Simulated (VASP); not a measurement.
# SiRu (Pm-3m) in VASP: notebook

The runs below take SiRu through single point, with r2SCAN.

Everything below comes from runs of VASP 6.6.1. Logs are shortened: lines on timing, memory, paths and dates and some standing lists are left out, and cuts for length are marked.

**1. The cell of the first run**

Symmetry: Pm-3m, No. 221, cubic system. Conventional cell: a = 2.913 Å, b = 2.913 Å, c = 2.913 Å, α = 90.00°, β = 90.00°, γ = 90.00°. Si (site symmetry m-3m) has 8 Ru at 2.52 Å and 6 Si at 2.91 Å within 3.3 Å. Ru (site symmetry m-3m) has 8 Si at 2.52 Å and 6 Ru at 2.91 Å within 3.3 Å.

**2. Single point, r2SCAN**

POSCAR reads:

```
SiRu
1.0
    2.9130404680      0.0000000000      0.0000000000
    0.0000000000      2.9130404680      0.0000000000
    0.0000000000      0.0000000000      2.9130404680
Si Ru
1 1
Direct
    0.5000000000      0.5000000000      0.5000000000
    0.0000000000      0.0000000000      0.0000000000
```

INCAR.step1 reads:

```
ALGO = Normal
EDIFF = 1E-4
ENCUT = 520
GGA = PE
ISMEAR = 0
LASPH = T
LCHARG = F
LREAL = F
LWAVE = T
NBANDS = 16
NELM = 100
PREC = Accurate
SIGMA = 0.1
```

INCAR.step2 reads:

```
ALGO = Normal
EDIFF = 1E-7
ENCUT = 520
ISIF = 2
ISMEAR = 0
ISTART = 1
LASPH = T
LCHARG = F
LMIXTAU = T
LREAL = F
LWAVE = F
METAGGA = R2SCAN
NBANDS = 16
NELM = 100
PREC = Accurate
SIGMA = 0.1
```

KPOINTS reads:

```
k-points
0
Gamma
  14 14 14
```

Potentials or basis: VASP PAW PBE potentials, release 64 (Si, Ru_pv).

Run with:

```bash
cat potpaw_PBE.64/Si/POTCAR potpaw_PBE.64/Ru_pv/POTCAR > POTCAR
cp INCAR.step1 INCAR
mpirun -np 1 vasp_std > vasp.out
cp INCAR.step2 INCAR
mpirun -np 1 vasp_std > vasp.out
```

OUTCAR:

```text
EDIFF = 1E-7
   ENCUT = 520
   ISIF = 2
   ISMEAR = 0
   ISTART = 1
   LASPH = T
   LREAL = F
   METAGGA = R2SCAN
   NELM = 100
   PREC = Accurate

 ion  position               nearest neighbor table
   1  0.500  0.500  0.500-   2 2.52   2 2.52   2 2.52   2 2.52   2 2.52   2 2.52   2 2.52   2 2.52

   2  0.000  0.000  0.000-   1 2.52   1 2.52   1 2.52   1 2.52   1 2.52   1 2.52   1 2.52   1 2.52

  LATTYP: Found a simple cubic cell.
 ALAT       =     2.9130404680

  Lattice vectors:

 A1 = (   2.9130404680,   0.0000000000,   0.0000000000)
 A2 = (   0.0000000000,   2.9130404680,   0.0000000000)
 A3 = (   0.0000000000,   0.0000000000,   2.9130404680)

Analysis of symmetry for initial positions (statically):
=====================================================================
 Subroutine PRICEL returns:
 Original cell was already a primitive cell.

 Routine SETGRP: Setting up the symmetry group for a
 simple cubic supercell.

 Subroutine GETGRP returns: Found 48 space group operations
 (whereof 48 operations were pure point group operations)
 out of a pool of 48 trial point group operations.

The static configuration has the point symmetry O_h .

Analysis of symmetry for dynamics (positions and initial velocities):
=====================================================================
 Subroutine PRICEL returns:
 Original cell was already a primitive cell.

 Routine SETGRP: Setting up the symmetry group for a
 simple cubic supercell.

 Subroutine GETGRP returns: Found 48 space group operations
 (whereof 48 operations were pure point group operations)
 out of a pool of 48 trial point group operations.

The dynamic configuration has the point symmetry O_h .

 Subroutine INISYM returns: Found 48 space group operations
 (whereof 48 operations are pure point group operations),
 and found     1 'primitive' translations

----------------------------------------------------------------------------------------

                                     Primitive cell

  volume of cell :      24.7195

  direct lattice vectors                    reciprocal lattice vectors
     2.913040468  0.000000000  0.000000000     0.343283937  0.000000000  0.000000000
     0.000000000  2.913040468  0.000000000     0.000000000  0.343283937  0.000000000
     0.000000000  0.000000000  2.913040468     0.000000000  0.000000000  0.343283937

  length of vectors
     2.913040468  2.913040468  2.913040468     0.343283937  0.343283937  0.343283937

  position of ions in fractional coordinates (direct lattice)
     0.500000000  0.500000000  0.500000000
     0.000000000  0.000000000  0.000000000

  ion indices of the primitive-cell ions
   primitive index   ion index
                 1           1
                 2           2

----------------------------------------------------------------------------------------

 KPOINTS: k-points

Automatic generation of k-mesh.
 Grid dimensions read from file:
 generate k-points for:   14   14   14

 Generating k-lattice:

  Cartesian coordinates                     Fractional coordinates (reciprocal lattice)
     0.024520281  0.000000000  0.000000000     0.071428571  0.000000000  0.000000000
     0.000000000  0.024520281  0.000000000     0.000000000  0.071428571  0.000000000
     0.000000000  0.000000000  0.024520281     0.000000000  0.000000000  0.071428571

  Length of vectors
     0.024520281  0.024520281  0.024520281

  Shift w.r.t. Gamma in fractional coordinates (k-lattice)
     0.000000000  0.000000000  0.000000000

 Subroutine IBZKPT returns following result:
 ===========================================

 Found    120 irreducible k-points:

 Following reciprocal coordinates:
            Coordinates               Weight
  0.000000  0.000000  0.000000      1.000000
  0.071429  0.000000  0.000000      6.000000
  0.142857  0.000000  0.000000      6.000000
  0.214286  0.000000  0.000000      6.000000
  0.285714  0.000000  0.000000      6.000000
  0.357143  0.000000  0.000000      6.000000
[... 16 lines left out ...]
  0.285714  0.214286  0.000000     24.000000
  0.357143  0.214286  0.000000     24.000000
 [... further k-points ...]
   k-points           NKPTS =    120   k-points in BZ     NKDIM =    120   number of bands    NBANDS=     16
   number of dos      NEDOS =    301   number of ions     NIONS =      2
   total plane-waves  NPLWV =  13824
   dimension x,y,z NGX =    24 NGY =   24 NGZ =   24
   dimension x,y,z NGXF=    48 NGYF=   48 NGZF=   48
   ions per type =               1   1
   NGX,Y,Z   is equivalent  to a cutoff of  13.70, 13.70, 13.70 a.u.
   NGXF,Y,Z  is equivalent  to a cutoff of  27.39, 27.39, 27.39 a.u.
 SYSTEM =  unknown system
   PREC   = accura    normal or accurate (medium, high low for compatibility)
   ISTART =      1    job   : 0-new  1-cont  2-samecut
   ICHARG =      0    charge: 1-file 2-atom 10-const
   ISPIN  =      1    spin polarized calculation?
   LNONCOLLINEAR =      F non collinear calculations
   LSORBIT =      F    spin-orbit coupling
   LASPH  =      T    aspherical Exc in radial PAW
   ENCUT  =  520.0 eV  38.22 Ry    6.18 a.u.   5.42  5.42  5.42*2*pi/ulx,y,z
   NELM   =    100;   NELMIN=  2; NELMDL=  0     # of ELM steps
   EDIFF  = 0.1E-06   stopping-criterion for ELM
   LREAL  =      F    real-space projection
   EDIFFG = 0.1E-05   stopping-criterion for IOM
   NSW    =      0    number of steps for IOM
   IBRION =     -1    ionic relax: 0-MD 1-quasi-New 2-CG
   NFREE  =      0    steps in history (QN), initial steepest desc. (CG)
   ISIF   =      2    stress and relaxation
   ISYM   =      2    0-nonsym 1-usesym 2-fastsym
   POTIM  = 0.5000    time-step for ionic-motion
   TEBEG  =    0.0;   TEEND  =   0.0 temperature during run
   PSTRESS=    0.0 pullay stress
   NELECT =      18.0000    total number of electrons
   NUPDOWN=      -1.0000    fix difference up-down
   EMIN   =  10.00;   EMAX   =-10.00  energy-range for DOS
   EFERMI =   0.00;   METHOD = LEGACY
   ISMEAR =     0;   SIGMA  =   0.10  broadening in eV -4-tet -1-fermi 0-gaus
   EFERMI_NEDOS =   21; number of points for ismear=-14 and -15
   IALGO  =     38    algorithm
   IMIX   =      4    mixing-type and parameters
     AMIX     =   0.40;   BMIX     =  1.00
     AMIX_MAG =   1.60;   BMIX_MAG =  1.00
  volume/ion in A,a.u.               =      12.36        83.41
  Fermi-wavevector in a.u.,A,eV,Ry     =   1.472830  2.783244 29.514122  2.169227
  Thomas-Fermi vector in A             =   2.587797
   LORBIT       =      0    0 simple, 1 ext, 2 COOP (PROOUT), +10 PAW based schemes
   METAGGA = R2SCAN    functional components
   LHFCALC =     F    Hartree Fock is set to
   AEXX    =    0.0000 exact exchange contribution
   IVDW    =     0    specifies the selected vdW correction
   LEPSILON=     F    determine dielectric tensor
   LRPA    =     F    only Hartree local field effects (RPA)
 non-spin polarized calculation
 Gauss-broadening in eV      SIGMA  =   0.10
  energy-cutoff  :      520.00
  volume of cell :       24.72
 maximum number of plane-waves:       691
 NGX is ok and might be reduce to    24
   NGX = 11   NGY = 11   NGZ = 11

 number of electron      18.0000002 magnetization

 Free energy of the ion-electron system (eV)
  ---------------------------------------------------
  ext. energy  EPLUGINS =         0.00000000
  ---------------------------------------------------
  free energy    TOTEN  =       -35.48673061 eV

  energy without entropy =      -35.48547148  energy(sigma->0) =      -35.48610104

 E-fermi :  13.6024     XC(G=0): -14.3920

 val. band max:       13.5773162491   @ k =   0.3571   0.3571   0.3571
 cond. band min:      13.6994946450   @ k =   0.5000   0.5000   0.4286
 fundamental gap:      0.1221783959
 Fermi energy:        13.6023739675

 k-point     1 :       0.0000    0.0000    0.0000
  band No.  band energies     occupation
      1     -30.7967      2.00000
      2     -30.7967      2.00000
      3     -30.7967      2.00000
      4      -0.5166      2.00000
      5       8.0843      2.00000
      6       8.0843      2.00000
[... 8 lines left out ...]
     15      23.2914      0.00000
     16      26.1627      0.00000

 k-point     2 :       0.0714    0.0000    0.0000
  band No.  band energies     occupation
      1     -30.8125      2.00000
      2     -30.7953      2.00000
      3     -30.7953      2.00000
      4      -0.4099      2.00000
      5       8.0902      2.00000
      6       8.1294      2.00000
[... 8 lines left out ...]
     15      23.6145      0.00000
     16      26.5014      0.00000

 k-point     3 :       0.1429    0.0000    0.0000
  band No.  band energies     occupation
      1     -30.8567      2.00000
      2     -30.7913      2.00000
      3     -30.7913      2.00000
      4      -0.0945      2.00000
      5       8.0525      2.00000
      6       8.2593      2.00000
[... 8 lines left out ...]
     15      24.1584      0.00000
     16      27.6263      0.00000

 k-point     4 :       0.2143    0.0000    0.0000
  band No.  band energies     occupation
      1     -30.9200      2.00000
      2     -30.7856      2.00000
      3     -30.7856      2.00000
      4       0.4168      2.00000
      5       7.8189      2.00000
      6       8.4577      2.00000
[... 8 lines left out ...]
     15      24.5273      0.00000
     16      29.2540      0.00000

 k-point     5 :       0.2857    0.0000    0.0000
  band No.  band energies     occupation
      1     -30.9897      2.00000
      2     -30.7792      2.00000
      3     -30.7792      2.00000
      4       1.1036      2.00000
      5       7.2427      2.00000
      6       8.6954      2.00000
[... 8 lines left out ...]
     15      24.7389      0.00000
     16      27.6309      0.00000

 k-point     6 :       0.3571    0.0000    0.0000
  band No.  band energies     occupation
      1     -31.0519      2.00000
      2     -30.7735      2.00000
      3     -30.7735      2.00000
      4       1.9375      2.00000
      5       6.3506      2.00000
      6       8.9287      2.00000
[... 8 lines left out ...]
     15      24.8292      0.00000
     16      26.0682      0.00000

 k-point     7 :       0.4286    0.0000    0.0000
  band No.  band energies     occupation
      1     -31.0947      2.00000
      2     -30.7695      2.00000
      3     -30.7695      2.00000
      4       2.8642      2.00000
      5       5.3210      2.00000
      6       9.1030      2.00000
[... 8 lines left out ...]
     15      24.5876      0.00000
     16      24.5876      0.00000

 k-point     8 :       0.5000    0.0000    0.0000
  band No.  band energies     occupation
      1     -31.1099      2.00000
      2     -30.7681      2.00000
      3     -30.7681      2.00000
      4       3.5310      2.00000
      5       4.6086      2.00000
      6       9.1681      2.00000
[... 8 lines left out ...]
     15      23.3632      0.00000
     16      23.3632      0.00000

 k-point     9 :       0.0714    0.0714    0.0000
  band No.  band energies     occupation
      1     -30.8120      2.00000
      2     -30.8102      2.00000
      3     -30.7939      2.00000
      4      -0.3044      2.00000
      5       8.1223      2.00000
      6       8.1511      2.00000
[... 8 lines left out ...]
     15      23.7116      0.00000
     16      26.7993      0.00000
[... 172 lines left out ...]
 k-point    19 :       0.3571    0.1429    0.0000
  band No.  band energies     occupation
      1     -31.0441      2.00000
      2     -30.8308      2.00000
      3     -30.7682      2.00000
      4       2.2134      2.00000
      5       6.5437      2.00000
      6       8.9603      2.00000
[... 8 lines left out ...]
     15      24.6323      0.00000
     16      26.0604      0.00000

 k-point    20 :       0.4286    0.1429    0.0000
  band No.  band energies     occupation
      1     -31.0864      2.00000
      2     -30.8264      2.00000
      3     -30.7642      2.00000
      4       3.0342      2.00000
      5       5.6197      2.00000
      6       9.2180      2.00000
[... 8 lines left out ...]
     15      23.1708      0.00000
     16      25.0000      0.00000

 k-point    21 :       0.5000    0.1429    0.0000
  band No.  band energies     occupation
      1     -31.1015      2.00000
      2     -30.8249      2.00000
      3     -30.7628      2.00000
      4       3.5385      2.00000
      5       5.0736      2.00000
      6       9.3973      2.00000
[... 8 lines left out ...]
     15      22.6713      0.00000
     16      24.4777      0.00000

 k-point    22 :       0.2143    0.2143    0.0000
  band No.  band energies     occupation
      1     -30.9109      2.00000
      2     -30.9019      2.00000
      3     -30.7746      2.00000
      4       1.2444      2.00000
      5       8.0158      2.00000
      6       8.3939      2.00000
[... 8 lines left out ...]
     15      26.5589      0.00000
     16      26.6617      0.00000

 k-point    23 :       0.2857    0.2143    0.0000
  band No.  band energies     occupation
      1     -30.9749      2.00000
      2     -30.8983      2.00000
      3     -30.7683      2.00000
      4       1.8339      2.00000
      5       7.4924      2.00000
      6       8.5983      2.00000
[... 8 lines left out ...]
     15      25.2798      0.00000
     16      27.0591      0.00000

 k-point    24 :       0.3571    0.2143    0.0000
  band No.  band energies     occupation
      1     -31.0358      2.00000
      2     -30.8914      2.00000
      3     -30.7626      2.00000
      4       2.5158      2.00000
      5       6.7395      2.00000
      6       8.8731      2.00000
[... 8 lines left out ...]
     15      23.9964      0.00000
     16      26.3340      0.00000

 [... further k-points ...]
[... 5 lines left out ...]
  --------------------------------------------------------------------------------------
  -------------------------------------------------------------------------------------
  Total        0.1259489      0.1259489      0.1259489     -0.0000000     -0.0000000      0.0000000
  in kB        8.1632920      8.1632920      8.1632920     -0.0000000     -0.0000000      0.0000000
  external PRESSURE =       8.1632920 kB  Pullay stress =       0.0000000 kB

 VOLUME and BASIS-vectors are now :
 -----------------------------------------------------------------------------
  energy-cutoff  :      520.00
  volume of cell :       24.72
      direct lattice vectors                 reciprocal lattice vectors
     2.913040468  0.000000000  0.000000000     0.343283937  0.000000000  0.000000000
     0.000000000  2.913040468  0.000000000     0.000000000  0.343283937  0.000000000
     0.000000000  0.000000000  2.913040468     0.000000000  0.000000000  0.343283937

 POSITION                                       TOTAL-FORCE (eV/Angst)
 -----------------------------------------------------------------------------------
      1.45652      1.45652      1.45652         0.000000      0.000000      0.000000
      0.00000      0.00000      0.00000         0.000000      0.000000      0.000000
 -----------------------------------------------------------------------------------
    total drift:                                0.000000      0.000000      0.000000

  FREE ENERGIE OF THE ION-ELECTRON SYSTEM (eV)
  ---------------------------------------------------
  free  energy   TOTEN  =       -35.4867306055 eV

  energy  without entropy=      -35.4854714798  energy(sigma->0) =      -35.48610104
```

It took 2.6 min on 1 thread of AMD EPYC 7R43 (Zen 3), shared host; peak memory 0.13 GiB.

Results:

| Property | Result |
| --- | --- |
| Free energy | -35.4867 eV |
| Pressure | 0.8 GPa |
| Band gap on the k mesh | zero (band 9 reaches 14.38 eV, above the bottom of band 10 at 13.33 eV) |

Caveat: the PAW data sets were made with another functional, which shifts forces and pressure a little.

(Part 1 of 2 ends here.)
